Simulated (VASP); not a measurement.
# CdS3 (P6_3/mmc) in VASP: relaxation of cell and atoms with PBE

Aim: the relaxation of cell and atoms of CdS3 with PBE.

Program: VASP 6.6.1. These are calculated values, not measurements. Logs are shortened: lines on timing, memory, paths and dates and some standing lists are left out, and cuts for length are marked.

### Step 1. The cell of the first run

The structure is hexagonal, space group P6_3/mmc (No. 194). Conventional cell: a = 7.048 Å, b = 7.048 Å, c = 3.568 Å, α = 90.00°, β = 90.00°, γ = 120.00°. Cd (site symmetry -6m2) has 12 S at 2.81 to 3.53 Å and 2 Cd at 3.57 Å within 3.7 Å. S (site symmetry mm2) has 8 S at 2.60 to 3.57 Å and 4 Cd at 2.81 to 3.53 Å within 3.6 Å.

The cell was generated, and may not be a known phase.

### Step 2. Relaxation of cell and atoms, PBE

INCAR

```
SYSTEM = CdS3
ALGO = Normal ; EDIFF = 1E-7
EDIFFG = -0.01 ; ENCUT = 500
GGA = PE ; GGA_COMPAT = .FALSE.
IBRION = 2 ; ISIF = 3
ISMEAR = 0 ; LASPH = .TRUE.
LCHARG = .FALSE. ; LREAL = .FALSE.
LWAVE = .FALSE. ; NELM = 120
NELMIN = 4 ; NSW = 100
PREC = Accurate ; SIGMA = 0.1
```

KPOINTS

```
k-points
0
G
  6 6 10
  0 0 0
```

POSCAR

```
CdS3
1.0
    7.0482247889      0.0000000000      0.0000000000
   -3.5241123944      6.1039417188      0.0000000000
    0.0000000000      0.0000000000      3.5681572999
Cd S
2 6
Direct
    0.6666666667      0.3333333333      0.2500000000
    0.3333333333      0.6666666667      0.7500000000
    0.1554202178      0.3108404355      0.2500000000
    0.8445797822      0.1554202178      0.7500000000
    0.6891595645      0.8445797822      0.2500000000
    0.8445797822      0.6891595645      0.7500000000
    0.1554202178      0.8445797822      0.2500000000
    0.3108404355      0.1554202178      0.7500000000
```

Potentials or basis: VASP PAW PBE potentials, release 64 (Cd, S).

On the command line:

```
$ cat potpaw_PBE.64/Cd/POTCAR potpaw_PBE.64/S/POTCAR > POTCAR
$ mpirun -np 1 vasp_std > vasp.out
```

OUTCAR:

```text
SYSTEM = CdS3
   EDIFF = 1E-7
   EDIFFG = -0.01
   ENCUT = 500
   GGA = PE
   IBRION = 2
   ISIF = 3
   ISMEAR = 0
   LASPH = .TRUE.
   LREAL = .FALSE.
   NELM = 120
   NELMIN = 4
   NSW = 100
   PREC = Accurate

 ion  position               nearest neighbor table
   1  0.667  0.333  0.250-   4 2.81   4 2.81   8 2.81   8 2.81   6 2.81   6 2.81
   2  0.333  0.667  0.750-   7 2.81   7 2.81   5 2.81   5 2.81   3 2.81   3 2.81
   3  0.155  0.311  0.250-   8 2.60   8 2.60   4 2.60   4 2.60   2 2.81   2 2.81
   4  0.845  0.155  0.750-   3 2.60   3 2.60   5 2.60   5 2.60   1 2.81   1 2.81
   5  0.689  0.845  0.250-   6 2.60   6 2.60   4 2.60   4 2.60   2 2.81   2 2.81
   6  0.845  0.689  0.750-   5 2.60   5 2.60   7 2.60   7 2.60   1 2.81   1 2.81
   7  0.155  0.845  0.250-   6 2.60   6 2.60   8 2.60   8 2.60   2 2.81   2 2.81
   8  0.311  0.155  0.750-   3 2.60   3 2.60   7 2.60   7 2.60   1 2.81   1 2.81

  LATTYP: Found a hexagonal cell.
 ALAT       =     7.0482247889
 C/A-ratio  =     0.5062490779

  Lattice vectors:

 A1 = (   7.0482247889,   0.0000000000,   0.0000000000)
 A2 = (  -3.5241123944,   6.1039417188,   0.0000000000)
 A3 = (   0.0000000000,   0.0000000000,   3.5681572999)

Analysis of symmetry for initial positions (statically):
=====================================================================
 Subroutine PRICEL returns:
 Original cell was already a primitive cell.

 Routine SETGRP: Setting up the symmetry group for a
 hexagonal supercell.

 Subroutine GETGRP returns: Found 24 space group operations
 (whereof 12 operations were pure point group operations)
 out of a pool of 24 trial point group operations.

The static configuration has the point symmetry D_3d.
 The point group associated with its full space group is D_6h.

Analysis of symmetry for dynamics (positions and initial velocities):
=====================================================================
 Subroutine PRICEL returns:
 Original cell was already a primitive cell.

 Routine SETGRP: Setting up the symmetry group for a
 hexagonal supercell.

 Subroutine GETGRP returns: Found 24 space group operations
 (whereof 12 operations were pure point group operations)
 out of a pool of 24 trial point group operations.

The dynamic configuration has the point symmetry D_3d.
 The point group associated with its full space group is D_6h.

 Subroutine INISYM returns: Found 24 space group operations
 (whereof 12 operations are pure point group operations),
 and found     1 'primitive' translations

----------------------------------------------------------------------------------------

                                     Primitive cell

  volume of cell :     153.5091

  direct lattice vectors                    reciprocal lattice vectors
     7.048224789  0.000000000  0.000000000     0.141879697  0.081914281  0.000000000
    -3.524112394  6.103941719  0.000000000     0.000000000  0.163828563  0.000000000
     0.000000000  0.000000000  3.568157300     0.000000000  0.000000000  0.280256703

  length of vectors
     7.048224789  7.048224789  3.568157300     0.163828563  0.163828563  0.280256703

  position of ions in fractional coordinates (direct lattice)
     0.666666667  0.333333333  0.250000000
     0.333333333  0.666666667  0.750000000
     0.155420218  0.310840435  0.250000000
     0.844579782  0.155420218  0.750000000
     0.689159565  0.844579782  0.250000000
     0.844579782  0.689159565  0.750000000
     0.155420218  0.844579782  0.250000000
     0.310840435  0.155420218  0.750000000

  ion indices of the primitive-cell ions
   primitive index   ion index
                 1           1
                 2           2
                 3           3
                 4           4
                 5           5
                 6           6
                 7           7
                 8           8

----------------------------------------------------------------------------------------

 KPOINTS: k-points

Automatic generation of k-mesh.
 Grid dimensions read from file:
 generate k-points for:    6    6   10

 Generating k-lattice:

  Cartesian coordinates                     Fractional coordinates (reciprocal lattice)
     0.023646616  0.013652380  0.000000000     0.166666667 -0.000000000  0.000000000
     0.000000000  0.027304760  0.000000000     0.000000000  0.166666667  0.000000000
     0.000000000  0.000000000  0.028025670     0.000000000  0.000000000  0.100000000

  Length of vectors
     0.027304760  0.027304760  0.028025670

  Shift w.r.t. Gamma in fractional coordinates (k-lattice)
     0.000000000  0.000000000  0.000000000

 Subroutine IBZKPT returns following result:
 ===========================================

 Found     42 irreducible k-points:

 Following reciprocal coordinates:
            Coordinates               Weight
  0.000000  0.000000  0.000000      1.000000
  0.166667  0.000000  0.000000      6.000000
  0.333333  0.000000  0.000000      6.000000
  0.500000 -0.000000  0.000000      3.000000
  0.166667  0.166667  0.000000      6.000000
  0.333333  0.166667  0.000000     12.000000
[... 16 lines left out ...]
  0.166667  0.000000  0.300000     12.000000
  0.333333  0.000000  0.300000     12.000000
 [... further k-points ...]
   k-points           NKPTS =     42   k-points in BZ     NKDIM =     42   number of bands    NBANDS=     36
   number of dos      NEDOS =    301   number of ions     NIONS =      8
   total plane-waves  NPLWV =  81648
   dimension x,y,z NGX =    54 NGY =   54 NGZ =   28
   dimension x,y,z NGXF=   108 NGYF=  108 NGZF=   56
   ions per type =               2   6
   NGX,Y,Z   is equivalent  to a cutoff of  12.74, 12.74, 13.05 a.u.
   NGXF,Y,Z  is equivalent  to a cutoff of  25.47, 25.47, 26.09 a.u.
 SYSTEM =  CdS3
   PREC   = accura    normal or accurate (medium, high low for compatibility)
   ISTART =      0    job   : 0-new  1-cont  2-samecut
   ICHARG =      2    charge: 1-file 2-atom 10-const
   ISPIN  =      1    spin polarized calculation?
   LNONCOLLINEAR =      F non collinear calculations
   LSORBIT =      F    spin-orbit coupling
   LASPH  =      T    aspherical Exc in radial PAW
   ENCUT  =  500.0 eV  36.75 Ry    6.06 a.u.  12.85 12.85  6.51*2*pi/ulx,y,z
   NELM   =    120;   NELMIN=  4; NELMDL= -5     # of ELM steps
   EDIFF  = 0.1E-06   stopping-criterion for ELM
   LREAL  =      F    real-space projection
   EDIFFG = -.1E-01   stopping-criterion for IOM
   NSW    =    100    number of steps for IOM
   IBRION =      2    ionic relax: 0-MD 1-quasi-New 2-CG
   NFREE  =      1    steps in history (QN), initial steepest desc. (CG)
   ISIF   =      3    stress and relaxation
   ISYM   =      2    0-nonsym 1-usesym 2-fastsym
   POTIM  = 0.5000    time-step for ionic-motion
   TEBEG  =    0.0;   TEEND  =   0.0 temperature during run
   PSTRESS=    0.0 pullay stress
   NELECT =      60.0000    total number of electrons
   NUPDOWN=      -1.0000    fix difference up-down
   EMIN   =  10.00;   EMAX   =-10.00  energy-range for DOS
   EFERMI =   0.00;   METHOD = LEGACY
   ISMEAR =     0;   SIGMA  =   0.10  broadening in eV -4-tet -1-fermi 0-gaus
   EFERMI_NEDOS =   21; number of points for ismear=-14 and -15
   IALGO  =     38    algorithm
   IMIX   =      4    mixing-type and parameters
     AMIX     =   0.40;   BMIX     =  1.00
     AMIX_MAG =   1.60;   BMIX_MAG =  1.00
  volume/ion in A,a.u.               =      19.19       129.49
  Fermi-wavevector in a.u.,A,eV,Ry     =   1.196962  2.261931 19.493328  1.432719
  Thomas-Fermi vector in A             =   2.332889
   LORBIT       =      0    0 simple, 1 ext, 2 COOP (PROOUT), +10 PAW based schemes
   GGA     = PE    functional components
   LHFCALC =     F    Hartree Fock is set to
   AEXX    =    0.0000 exact exchange contribution
   IVDW    =     0    specifies the selected vdW correction
   LEPSILON=     F    determine dielectric tensor
   LRPA    =     F    only Hartree local field effects (RPA)
 conjugate gradient relaxation of ions
 non-spin polarized calculation
 Gauss-broadening in eV      SIGMA  =   0.10
  energy-cutoff  :      500.00
  volume of cell :      153.51
 maximum number of plane-waves:      3931
 NGX is ok and might be reduce to    54

--------------------------------------- Ionic step        1  -------------------------------------------

 number of electron      59.9999988 magnetization

 Free energy of the ion-electron system (eV)
  ---------------------------------------------------
  ext. energy  EPLUGINS =         0.00000000
  ---------------------------------------------------
  free energy    TOTEN  =       -23.12403323 eV

  energy without entropy =      -23.10259750  energy(sigma->0) =      -23.11331537

------------------------ aborting loop because EDIFF is reached ----------------------------------------

  FORCE on cell =-STRESS in cart. coord.  units (eV):
  Direction    XX          YY          ZZ          XY          YZ          ZX
  --------------------------------------------------------------------------------------
  -------------------------------------------------------------------------------------
  Total        0.3601615      0.3601615     -0.9918715      0.0000000      0.0000000      0.0000000
  in kB        3.7590119      3.7590119    -10.3521815      0.0000000      0.0000000      0.0000000
  external PRESSURE =      -0.9447192 kB  Pullay stress =       0.0000000 kB
[... 237 lines left out ...]
  energy  without entropy=      -23.1114734085  energy(sigma->0) =      -23.12282429

--------------------------------------- Ionic step        7  -------------------------------------------

 number of electron      59.9999989 magnetization

 Free energy of the ion-electron system (eV)
  ---------------------------------------------------
  ext. energy  EPLUGINS =         0.00000000
  ---------------------------------------------------
  free energy    TOTEN  =       -23.13449288 eV

  energy without entropy =      -23.11217594  energy(sigma->0) =      -23.12333441

 E-fermi :   4.8258     XC(G=0): -10.4067

 val. band max:        4.8029438543   @ k =   0.5000  -0.0000   0.3000
 cond. band min:       4.8310866523   @ k =   0.3333   0.1667   0.4000
 fundamental gap:      0.0281427980
 Fermi energy:         4.8258218486

 k-point     1 :       0.0000    0.0000    0.0000
  band No.  band energies     occupation
      1     -10.7276      2.00000
      2      -9.2701      2.00000
      3      -9.2701      2.00000
      4      -7.0088      2.00000
      5      -7.0088      2.00000
      6      -6.0045      2.00000
[... 925 lines left out ...]
     35       6.9491      0.00000
     36       8.2738      0.00000

 [... further k-points ...]

------------------------ aborting loop because EDIFF is reached ----------------------------------------

  FORCE on cell =-STRESS in cart. coord.  units (eV):
  Direction    XX          YY          ZZ          XY          YZ          ZX
  --------------------------------------------------------------------------------------
  -------------------------------------------------------------------------------------
  Total       -0.0136396     -0.0136396      0.0310168     -0.0000000      0.0000000      0.0000000
  in kB       -0.1419037     -0.1419037      0.3226925     -0.0000000      0.0000000      0.0000000
  external PRESSURE =       0.0129617 kB  Pullay stress =       0.0000000 kB
[... 23 lines left out ...]
  FREE ENERGIE OF THE ION-ELECTRON SYSTEM (eV)
  ---------------------------------------------------
  free  energy   TOTEN  =       -23.1344928847 eV

  energy  without entropy=      -23.1121759410  energy(sigma->0) =      -23.12333441

 reached required accuracy - stopping structural energy minimisation
```

It took 21 min on 1 thread of Oxide Virtual Turin-like, shared host; peak memory 0.35 GiB.

What came out:

- Free energy: -23.1345 eV
- Relaxed volume: 19.25 Å³/atom
- Relaxed cell: a = 7.104 Å, b = 7.104 Å, c = 3.524 Å, α = 90.00°, β = 90.00°, γ = 120.00°
- Space group after relaxing (to 0.1 Å): P6_3/mmc (No. 194)
- Energy gained by relaxing: 1.3 meV/atom
- Ionic steps: 7
- Pressure after relaxing: 0.0 GPa
- Largest force after relaxing: 0.004 eV/Å
- Band gap on the k mesh: zero (bands 30 and 31 overlap by 0.77 eV)

Forces in eV/Å, atoms in the order of the input:
```
Cd   0.000  0.000  0.000
Cd   0.000  0.000  0.000
S    0.000  0.004  0.000
S   -0.003  0.002  0.000
S   -0.003 -0.002  0.000
S    0.000 -0.004  0.000
S    0.003 -0.002  0.000
S    0.003  0.002  0.000
```

The path:
```
step  energy change (eV)  largest force (eV/Å)  pressure (GPa)  volume (Å³)
   1              0.0000                0.0397           -0.09       153.51
   2             -0.0059                0.0416            0.15       153.25
   3             -0.0078                0.0449            0.39       153.01
   4             -0.0098                0.0320           -0.05       154.13
   5             -0.0098                0.0314           -0.07       154.18
   6             -0.0101                0.0214           -0.04       154.11
   7             -0.0105                0.0040            0.00       154.00
```

Final structure:
```yaml
crystal:
  lattice:
    - [7.10364, 0.00000, 0.00000]
    - [-3.55182, 6.15193, 0.00000]
    - [0.00000, 0.00000, 3.52392]
  atoms:
    - { symbol: Cd, position: [0.66667, 0.33333, 0.25000] }
    - { symbol: Cd, position: [0.33333, 0.66667, 0.75000] }
    - { symbol: S, position: [0.15653, 0.31306, 0.25000] }
    - { symbol: S, position: [0.84347, 0.15653, 0.75000] }
    - { symbol: S, position: [0.68694, 0.84347, 0.25000] }
    - { symbol: S, position: [0.84347, 0.68694, 0.75000] }
    - { symbol: S, position: [0.15653, 0.84347, 0.25000] }
    - { symbol: S, position: [0.31306, 0.15653, 0.75000] }
```

Caveat: semilocal functionals underestimate gaps, and a narrow one can read as zero.

The gap in the log of VASP goes by the Fermi energy; the results here count the filled bands.